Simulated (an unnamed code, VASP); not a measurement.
**Zn2CdTe3: VASP beside the unnamed code**

```
Zn Cd Te
1.0
     4.45791    0.00000    0.00000
    -2.22895    3.86066    0.00000
     0.00000    0.00000   22.11230
Zn Cd Te
4 2 6
Direct
  0.33333 0.66667 0.00173
  0.66667 0.33333 0.16175
  0.66667 0.33333 0.50134
  0.66667 0.33333 0.84131
  0.33333 0.66667 0.33388
  0.33333 0.66667 0.67351
  0.33333 0.66667 0.12312
  0.33333 0.66667 0.46286
  0.33333 0.66667 0.80248
  0.66667 0.33333 0.28279
  0.66667 0.33333 0.62245
  0.66667 0.33333 0.96278
```

Alike in both runs: task relaxation of cell and atoms; functional PBE; k mesh 6 × 6 × 2; occupations gaussian, width 0.02 eV; no spin polarisation.

|  | VASP | unnamed code |
| --- | --- | --- |
| version | VASP 6.6.1 | unnamed code |
| potentials or method | VASP PAW PBE potentials, release 64 (Zn, Cd, Te) | scalar-relativistic, plane waves, PAW |
| plane-wave cutoff (eV) | 600 | 420 |
| valence electrons in the cell | 108 | 184 |

|  | VASP | unnamed code | unnamed code less VASP |
| --- | --- | --- | --- |
| gap on the k mesh at the Fermi level, each at its own relaxed structure (eV) | 0.70 | 0.71 | +0.010 |
| relaxed volume (Å³/atom) | 31.76 | 31.71 | -0.047 |
| relaxed length of the cell vector where the two differ most in proportion (Å) | 4.460 | 4.458 | -0.0022 |

VASP's potentials hold 108 valence electrons a cell and the unnamed code's 184, so a difference there can come from the potentials and not from the codes.

Neither program's run includes spin-orbit coupling.

How long it took:

|  | VASP | unnamed code |
| --- | --- | --- |
| wall time | not given | 41 s |
| run on | 1 core | 4 threads |
| processor | virtual AMD Turin | AMD EPYC 7R43 (Zen 3) |
| launch command | `mpirun -np 1 vasp_std > vasp.out` | `dft run input.yaml --threads 4 --pin off --max-ram 8192MiB --backend cpu --events-out ev --progress --plain --runs-dir out` |

Each run was timed once on a shared host, so it is rough. The unnamed code's time covers its whole relaxation, of 2 steps. The unnamed code was a development build. These times show the scale of the cost.
